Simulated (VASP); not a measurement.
# Ta2B2O (P4/mmm) in VASP: a series of runs

Ta2B2O is run at these levels: PBE; tasks: relaxation of cell and atoms, single point.

Everything below comes from runs of VASP 6.6.1. Logs are shortened: lines on timing, memory, paths and dates and some standing lists are left out, and cuts for length are marked.

## (1) The cell of the first run

Symmetry: P4/mmm, No. 123, tetragonal system. The conventional cell has a = 3.735 Å, b = 3.735 Å, c = 4.632 Å, α = 90.00°, β = 90.00°, γ = 90.00°. Ta (site symmetry 4mm) has 2 Ta at 2.15 to 2.48 Å and 4 B at 2.24 Å and 4 O at 2.85 Å within 2.9 Å. Within 3.0 Å of B (site symmetry mmm) lie 4 Ta at 2.24 Å and 4 B at 2.64 Å and 4 O at 2.98 Å. O (site symmetry 4/mmm) has 8 Ta at 2.85 Å and 8 B at 2.98 Å and 4 O at 3.73 Å within 3.8 Å.

The cell was generated, and may not be a known phase.

## (2) Relaxation of cell and atoms, PBE

File INCAR:

```
SYSTEM = Ta2B2O
  ALGO = Normal
  EDIFF = 1E-7
  EDIFFG = -0.08
  ENCUT = 600
  GGA = PE
  GGA_COMPAT = .False.
  IBRION = 2
  ISIF = 3
  ISMEAR = 0
  LASPH = .True.
  LCHARG = .False.
  LREAL = .False.
  LWAVE = .False.
  NELM = 120
  NELMIN = 4
  NSW = 36
  PREC = Accurate
  SIGMA = 0.15
```

File KPOINTS:

```
k-points
0
Gamma
  3 3 3
  0 0 0
```

File POSCAR:

```
Ta2B2O
1.0
    3.7349501600      0.0000000000      0.0000000000
    0.0000000000      3.7349501600      0.0000000000
    0.0000000000      0.0000000000      4.6320475500
Ta B O
2 2 1
Direct
    0.0000000000      0.0000000000      0.7676980400
    0.0000000000      0.0000000000      0.2323019600
    0.5000000000      0.0000000000      0.5000000000
    0.0000000000      0.5000000000      0.5000000000
    0.5000000000      0.5000000000      0.0000000000
```

Potentials or basis: VASP PAW PBE potentials, release 64 (Ta_pv, B, O).

Command:

```console
$ cat potpaw_PBE.64/Ta_pv/POTCAR potpaw_PBE.64/B/POTCAR potpaw_PBE.64/O/POTCAR > POTCAR
$ mpirun -np 1 vasp_std > vasp.out
```

OUTCAR:

```text
SYSTEM = Ta2B2O
   EDIFF = 1E-7
   EDIFFG = -0.08
   ENCUT = 600
   GGA = PE
   IBRION = 2
   ISIF = 3
   ISMEAR = 0
   LASPH = .True.
   LREAL = .False.
   NELM = 120
   NELMIN = 4
   NSW = 36
   PREC = Accurate

 ion  position               nearest neighbor table
   1  0.000  0.000  0.768-   2 2.15   3 2.24   4 2.24   4 2.24   3 2.24   2 2.48
   2  0.000  0.000  0.232-   1 2.15   3 2.24   4 2.24   4 2.24   3 2.24   1 2.48
   3  0.500  0.000  0.500-   1 2.24   2 2.24   1 2.24   2 2.24
   4  0.000  0.500  0.500-   1 2.24   2 2.24   1 2.24   2 2.24
   5  0.500  0.500  0.000-

  LATTYP: Found a simple tetragonal cell.
 ALAT       =     3.7349501600
 C/A-ratio  =     1.2401899226

  Lattice vectors:

 A1 = (   3.7349501600,   0.0000000000,   0.0000000000)
 A2 = (   0.0000000000,   3.7349501600,   0.0000000000)
 A3 = (   0.0000000000,   0.0000000000,   4.6320475500)

Analysis of symmetry for initial positions (statically):
=====================================================================
 Subroutine PRICEL returns:
 Original cell was already a primitive cell.

 Routine SETGRP: Setting up the symmetry group for a
 simple tetragonal supercell.

 Subroutine GETGRP returns: Found 16 space group operations
 (whereof 16 operations were pure point group operations)
 out of a pool of 16 trial point group operations.

The static configuration has the point symmetry D_4h.

Analysis of symmetry for dynamics (positions and initial velocities):
=====================================================================
 Subroutine PRICEL returns:
 Original cell was already a primitive cell.

 Routine SETGRP: Setting up the symmetry group for a
 simple tetragonal supercell.

 Subroutine GETGRP returns: Found 16 space group operations
 (whereof 16 operations were pure point group operations)
 out of a pool of 16 trial point group operations.

The dynamic configuration has the point symmetry D_4h.

 Subroutine INISYM returns: Found 16 space group operations
 (whereof 16 operations are pure point group operations),
 and found     1 'primitive' translations

----------------------------------------------------------------------------------------

                                     Primitive cell

  volume of cell :      64.6164

  direct lattice vectors                    reciprocal lattice vectors
     3.734950160  0.000000000  0.000000000     0.267741190  0.000000000  0.000000000
[... 89 lines left out ...]
   EFERMI_NEDOS =   21; number of points for ismear=-14 and -15
   IALGO  =     38    algorithm
   IMIX   =      4    mixing-type and parameters
     AMIX     =   0.40;   BMIX     =  1.00
     AMIX_MAG =   1.60;   BMIX_MAG =  1.00
  volume/ion in A,a.u.               =      12.92        87.21
  Fermi-wavevector in a.u.,A,eV,Ry     =   1.321662  2.497578 23.766511  1.746789
  Thomas-Fermi vector in A             =   2.451399
   LORBIT       =      0    0 simple, 1 ext, 2 COOP (PROOUT), +10 PAW based schemes
   GGA     = PE    functional components
   LHFCALC =     F    Hartree Fock is set to
   AEXX    =    0.0000 exact exchange contribution
   IVDW    =     0    specifies the selected vdW correction
   LEPSILON=     F    determine dielectric tensor
   LRPA    =     F    only Hartree local field effects (RPA)
 conjugate gradient relaxation of ions
 non-spin polarized calculation
 Gauss-broadening in eV      SIGMA  =   0.15
  energy-cutoff  :      600.00
  volume of cell :       64.62
 maximum number of plane-waves:      2202
 NGX is ok and might be reduce to    30

--------------------------------------- Ionic step        1  -------------------------------------------

 number of electron      33.9999994 magnetization

 Free energy of the ion-electron system (eV)
  ---------------------------------------------------
  ext. energy  EPLUGINS =         0.00000000
  ---------------------------------------------------
  free energy    TOTEN  =       -35.38786701 eV

  energy without entropy =      -35.29406623  energy(sigma->0) =      -35.34096662

------------------------ aborting loop because EDIFF is reached ----------------------------------------

  FORCE on cell =-STRESS in cart. coord.  units (eV):
  Direction    XX          YY          ZZ          XY          YZ          ZX
  --------------------------------------------------------------------------------------
  -------------------------------------------------------------------------------------
  Total       -6.9744912     -6.9744912     35.5766102      0.0000000      0.0000000      0.0000000
  in kB     -172.9340379   -172.9340379    882.1298473      0.0000000      0.0000000      0.0000000
  external PRESSURE =     178.7539238 kB  Pullay stress =       0.0000000 kB
[... 98 lines left out ...]
  FREE ENERGIE OF THE ION-ELECTRON SYSTEM (eV)
  ---------------------------------------------------
  free  energy   TOTEN  =       -39.0783750250 eV

  energy  without entropy=      -39.0127265896  energy(sigma->0) =      -39.04555081

 E-fermi :   3.8003     XC(G=0): -10.7485

 val. band max:        3.5518196280   @ k =   0.3333   0.0000   0.3333
 cond. band min:       3.9535478501   @ k =   0.3333   0.3333   0.3333
 fundamental gap:      0.4017282221
 Fermi energy:         3.8002930518

 k-point     1 :       0.0000    0.0000    0.0000
  band No.  band energies     occupation
      1     -32.0316      2.00000
      2     -31.8990      2.00000
      3     -31.8488      2.00000
      4     -31.8488      2.00000
      5     -31.8357      2.00000
      6     -31.8357      2.00000
[... 133 lines left out ...]
     20       4.8548      0.00000
     21       5.2485      0.00000

[... ionic steps 4 to 14 ...]

--------------------------------------- Ionic step       15  -------------------------------------------

 number of electron      33.9999998 magnetization

------------------------ aborting loop because EDIFF is reached ----------------------------------------
[... 73 lines left out ...]
--------------------------------------- Ionic step       17  -------------------------------------------

 number of electron      34.0000003 magnetization

 Free energy of the ion-electron system (eV)
  ---------------------------------------------------
  ext. energy  EPLUGINS =         0.00000000
  ---------------------------------------------------
  free energy    TOTEN  =       -43.45848107 eV

  energy without entropy =      -43.43755236  energy(sigma->0) =      -43.44801672

 E-fermi :   7.3143     XC(G=0): -12.6183

 val. band max:        7.2443789208   @ k =   0.3333   0.3333   0.3333
 cond. band min:       7.5000782406   @ k =   0.0000   0.0000   0.0000
 fundamental gap:      0.2556993198
 Fermi energy:         7.3143329931

 k-point     1 :       0.0000    0.0000    0.0000
  band No.  band energies     occupation
      1     -27.9844      2.00000
      2     -27.5321      2.00000
      3     -27.5321      2.00000
      4     -27.4774      2.00000
      5     -27.4774      2.00000
      6     -27.4146      2.00000
[... 165 lines left out ...]
  FREE ENERGIE OF THE ION-ELECTRON SYSTEM (eV)
  ---------------------------------------------------
  free  energy   TOTEN  =       -43.4584810673 eV

  energy  without entropy=      -43.4375523645  energy(sigma->0) =      -43.44801672

 reached required accuracy - stopping structural energy minimisation
```

CONTCAR:

```text
Ta2B2O
   1.00000000000000
     2.9391463379148965    0.0000000000000000    0.0000000000000000
    -0.0000000000000000    2.9391463379148965   -0.0000000000000000
    -0.0000000000000000    0.0000000000000000    6.3075808953067858
  Ta              B               O
     2     2     1
Direct
     0.0000000000000000    0.0000000000000000    0.7753627224599979
     0.0000000000000000    0.0000000000000000    0.2246372775400021
     0.5000000000000000    0.0000000000000000    0.5000000000000000
     0.0000000000000000    0.5000000000000000    0.5000000000000000
     0.5000000000000000    0.5000000000000000    1.0000000000000000

  0.00000000E+00  0.00000000E+00  0.00000000E+00
  0.00000000E+00  0.00000000E+00  0.00000000E+00
  0.00000000E+00  0.00000000E+00  0.00000000E+00
  0.00000000E+00  0.00000000E+00  0.00000000E+00
  0.00000000E+00  0.00000000E+00  0.00000000E+00
```

It took 2.8 min on 1 thread of Intel Xeon 8481C, shared host; peak memory 0.2 GiB.

What came out:

| Quantity | Value |
| --- | --- |
| Free energy | -43.4585 eV |
| Relaxed volume | 10.90 Å³/atom |
| Relaxed cell | a = 2.939 Å, b = 2.939 Å, c = 6.308 Å, α = 90.00°, β = 90.00°, γ = 90.00° |
| Space group after relaxing (to 0.1 Å) | P4/mmm (No. 123) |
| Energy gained by relaxing | 1614.1 meV/atom |
| Ionic steps | 17 |
| Pressure after relaxing | 0.0 GPa |
| Largest force after relaxing | 0.014 eV/Å |
| Band gap on the k mesh | zero (bands 17 and 18 overlap by 0.75 eV) |

Forces in eV/Å, atoms in the order of the input:
```
Ta   0.000  0.000  0.014
Ta   0.000  0.000 -0.014
B    0.000  0.000  0.000
B    0.000  0.000  0.000
O    0.000  0.000  0.000
```

Stress tensor (GPa, compression positive):
```
 0.05  0.00  0.00
 0.00  0.05  0.00
 0.00  0.00 -0.18
```

The path:
| step | energy change (eV) | largest force (eV/Å) | pressure (GPa) | volume (Å³) |
| --- | --- | --- | --- | --- |
| 1 | 0.0000 | 6.7304 | 17.88 | 64.62 |
| 2 | -3.2289 | 8.5762 | 6.32 | 75.51 |
| 3 | -3.6905 | 5.0537 | 2.99 | 71.26 |
| 4 | -3.6388 | 6.5138 | 3.83 | 72.78 |
| 5 | -4.5109 | 0.9512 | -35.21 | 79.59 |
| 6 | -4.8718 | 0.6320 | -24.42 | 77.12 |
| 7 | -7.3110 | 0.3844 | -18.80 | 61.58 |
| 8 | -7.3940 | 0.2564 | -17.19 | 59.81 |
| 9 | -7.3767 | 0.7233 | -11.91 | 56.32 |
| 10 | -7.4163 | 0.0884 | -16.33 | 58.98 |
| 11 | -7.4753 | 4.2724 | 24.23 | 51.32 |
| 12 | -7.8037 | 2.1647 | 1.83 | 54.78 |
| 13 | -8.0553 | 0.4999 | 4.29 | 53.58 |
| 14 | -8.0563 | 0.3062 | 4.57 | 53.50 |
| 15 | -8.0504 | 0.5251 | -4.41 | 55.34 |
| 16 | -8.0697 | 0.0895 | 0.28 | 54.32 |
| 17 | -8.0706 | 0.0142 | -0.03 | 54.49 |

Final structure:
```
Ta B O
1.0
     2.93915    0.00000    0.00000
     0.00000    2.93915    0.00000
     0.00000    0.00000    6.30758
Ta B O
2 2 1
Direct
  0.00000 0.00000 0.77536
  0.00000 0.00000 0.22464
  0.50000 0.00000 0.50000
  0.00000 0.50000 0.50000
  0.50000 0.50000 0.00000
```

Levels at points of the mesh, in eV from the Fermi level:
```csv
k point,band 14,band 15,band 16,band 17,band 18,band 19,band 20,band 21
"(0.00, 0.00, 0.00)",-3.68,-3.57,-2.41,-2.41,0.19,1.44,2.66,3.43
```

Caveat: the k points lie up to 0.71 Å⁻¹ apart in the final cell, too coarse for converged energies and pressures of a metal; the volume moved by over 15 % at a fixed basis, so the end points are rough; spin-orbit coupling is left out, which moves the levels of the heavy elements.

## (3) Single point, PBE

This run uses another cell than the first one, of 10.92 Å³/atom.

File INCAR:

```
PREC = Accurate ; ENCUT = 600
EDIFF = 1E-6 ; ISMEAR = 0
SIGMA = 0.15 ; LREAL = False
LASPH = True ; NELM = 120
ALGO = Normal ; ISIF = 2
LWAVE = False ; LCHARG = True
GGA = PE ; LELF = True
LVHAR = True ; NBANDS = 25
GGA_COMPAT = False
```

File KPOINTS:

```
Automatic mesh
0
Gamma
  3 3 3
```

File POSCAR:

```
Ta2B2O
1.0
    2.9371076409      0.0000000000      0.0000000000
    0.0000000000      2.9371076409      0.0000000000
    0.0000000000      0.0000000000      6.3264832965
Ta B O
2 2 1
Direct
    0.0000000000      0.0000000000      0.7750148578
    0.0000000000      0.0000000000      0.2249851422
    0.5000000000      0.0000000000      0.5000000000
    0.0000000000      0.5000000000      0.5000000000
    0.5000000000      0.5000000000      0.0000000000
```

Potentials or basis: VASP PAW PBE potentials, release 64 (Ta_pv, B, O).

Command:

```console
$ cat potpaw_PBE.64/Ta_pv/POTCAR potpaw_PBE.64/B/POTCAR potpaw_PBE.64/O/POTCAR > POTCAR
$ mpirun -np 1 vasp_std > vasp.out
```

Wall time 12 s (1 thread of Intel Xeon 8481C, shared host); peak memory 0.18 GiB.

Results (log left out):

| Quantity | Value |
| --- | --- |
| Free energy | -43.5061 eV |
| Pressure | 0.3 GPa |
| Largest force | 0.076 eV/Å |
| Band gap on the k mesh | zero (bands 17 and 18 overlap by 0.80 eV) |

Forces on the atoms (eV/Å):
```
Ta   0.000  0.000  0.076
Ta   0.000  0.000 -0.076
B    0.000  0.000  0.000
B    0.000  0.000  0.000
O    0.000  0.000  0.000
```

Stress tensor (GPa, compression positive):
```
0.11 0.00 0.00
0.00 0.11 0.00
0.00 0.00 0.62
```

Levels at points of the mesh, in eV from the Fermi level:
| k point | band 13 | band 14 | band 15 | band 16 | band 17 | band 18 | band 19 | band 20 | band 21 | band 22 |
| --- | --- | --- | --- | --- | --- | --- | --- | --- | --- | --- |
| (0.00, 0.00, 0.00) | -3.73 | -3.69 | -3.60 | -2.40 | -2.40 | 0.17 | 1.37 | 2.64 | 2.64 | 3.44 |

Caveat: the k points lie up to 0.71 Å⁻¹ apart, too coarse for converged energies and pressures of a metal; spin-orbit coupling is left out, which moves the levels of the heavy elements.

## (4) Relaxation of cell and atoms, PBE

This run uses another cell than the first one, of 12.72 Å³/atom.

File INCAR:

```
PREC = Accurate
ENCUT = 600
EDIFF = 1E-7
ISMEAR = 0
SIGMA = 0.15
LREAL = F
LASPH = T
NELM = 120
ALGO = Normal
ISIF = 3
LWAVE = F
LCHARG = F
GGA = PE
IBRION = 2
NSW = 36
EDIFFG = -0.08
GGA_COMPAT = F
NELMIN = 4
```

File KPOINTS:

```
regular mesh
0
Gamma
  3 3 3
```

File POSCAR:

```
Ta2B2O
1.0
    3.6054876000      0.0000000000      0.0000000000
    0.0000000000      3.6054876000      0.0000000000
    0.0000000000      0.0000000000      4.8907377700
Ta B O
2 2 1
Direct
    0.0000000000      0.5000000000      0.5000000000
    0.5000000000      0.0000000000      0.5000000000
    0.5000000000      0.5000000000      0.2399999900
    0.5000000000      0.5000000000      0.7600000100
    0.0000000000      0.0000000000      0.0000000000
```

Command:

```console
$ cat potpaw_PBE.64/Ta_pv/POTCAR potpaw_PBE.64/B/POTCAR potpaw_PBE.64/O/POTCAR > POTCAR
$ mpirun -np 1 vasp_std > vasp.out
```

Run time: 3.8 min. Hardware: 1 thread of Intel Xeon 8481C, shared host; peak memory 0.2 GiB.

It converged, with:

* Free energy: -41.6347 eV
* Relaxed volume: 11.66 Å³/atom
* Relaxed cell: a = 4.320 Å, b = 4.320 Å, c = 3.124 Å, α = 90.00°, β = 90.00°, γ = 90.00°
* Space group after relaxing (to 0.1 Å): P4/mmm (No. 123)
* Energy gained by relaxing: 1349.4 meV/atom
* Ionic steps: 17
* Pressure after relaxing: 0.1 GPa
* Largest force after relaxing: 0.018 eV/Å
* Band gap on the k mesh: zero (bands 17 and 18 overlap by 0.72 eV)

Forces in eV/Å, atoms in the order of the input:
```
Ta   0.000  0.000  0.000
Ta   0.000  0.000  0.000
B    0.000  0.000  0.018
B    0.000  0.000 -0.018
O    0.000  0.000  0.000
```

Stress tensor (GPa, compression positive):
```
 0.32  0.00  0.00
 0.00  0.32  0.00
 0.00  0.00 -0.34
```

The path:
| step | energy change (eV) | largest force (eV/Å) | pressure (GPa) | volume (Å³) |
| --- | --- | --- | --- | --- |
| 1 | 0.0000 | 3.9575 | 29.47 | 63.58 |
| 2 | -1.5600 | 0.8540 | -28.81 | 86.24 |
| 3 | -2.3583 | 1.7004 | -16.40 | 76.51 |
| 4 | -4.3164 | 1.6453 | -11.82 | 68.05 |
| 5 | -4.3310 | 2.2935 | -11.08 | 67.61 |
| 6 | -4.7783 | 0.5502 | 10.23 | 58.56 |
| 7 | -4.7865 | 0.7423 | 6.61 | 59.69 |
| 8 | -5.4425 | 1.0132 | 10.04 | 57.36 |
| 9 | -4.6493 | 12.4311 | 53.51 | 49.53 |
| 10 | -5.9902 | 1.9498 | 14.33 | 55.45 |
| 11 | -6.3128 | 1.4532 | 25.41 | 52.58 |
| 12 | -6.3589 | 0.1511 | 21.04 | 53.49 |
| 13 | -6.6550 | 2.2704 | 6.95 | 56.61 |
| 14 | -6.6555 | 2.3330 | 6.62 | 56.72 |
| 15 | -6.7082 | 1.8993 | -1.10 | 58.62 |
| 16 | -6.7440 | 0.2194 | 1.53 | 57.88 |
| 17 | -6.7468 | 0.0176 | 0.10 | 58.29 |

Final structure:
```xyz
5
Lattice="4.3196 0.0000 0.0000 0.0000 4.3196 0.0000 0.0000 0.0000 3.1241" Properties=species:S:1:pos:R:3 pbc="T T T"
Ta    0.0000    2.1598    1.5620
Ta    2.1598    0.0000    1.5620
B     2.1598    2.1598    0.7698
B     2.1598    2.1598    2.3543
O     0.0000    0.0000    0.0000
```

Levels at points of the mesh, in eV from the Fermi level:
```csv
k point,band 13,band 14,band 15,band 16,band 17,band 18,band 19,band 20,band 21
"(0.00, 0.00, 0.00)",-2.93,-2.34,-2.34,-2.13,-1.78,-0.55,-0.15,-0.15,2.75
```

Caveat: the k points lie up to 0.67 Å⁻¹ apart in the final cell, too coarse for converged energies and pressures of a metal; a cell axis changed by over 15 % at a fixed basis, so the end point is rough; spin-orbit coupling is left out, which moves the levels of the heavy elements.

## (5) Overview

| task | cell | gap on the mesh (eV) | pressure (GPa) | relaxed volume (Å³/atom) | largest force (eV/Å) |
| --- | --- | --- | --- | --- | --- |
| relaxation of cell and atoms | relaxed from a = 3.735, b = 3.735, c = 4.632 Å, 5 atoms, atomic positions A | none | 0.0 | 10.90 | 0.01 |
| single point | a = 2.937, b = 2.937, c = 6.326 Å, 5 atoms, atomic positions B | none | 0.3 | - | 0.08 |
| relaxation of cell and atoms | relaxed from a = 3.605, b = 3.605, c = 4.891 Å, 5 atoms, atomic positions C | none | 0.1 | 11.66 | 0.02 |

Alike in all rows: level PBE; potentials or basis VASP PAW PBE potentials, release 64 (Ta_pv, B, O); no spin polarisation; k mesh 3 × 3 × 3; cutoff (eV) 600; smearing gaussian 0.15 eV.

Caveats: all runs use coarse meshes; spin-orbit coupling is left out, which moves the levels of the heavy elements; the volume moved by over 15 % at a fixed basis, so the end points are rough (at least some runs); a cell axis changed by over 15 % at a fixed basis, so the end point is rough (at least some runs).

Absolute energies hang on the potentials; compare differences alone.

The gap in the log of VASP goes by the Fermi energy; the results here count the filled bands.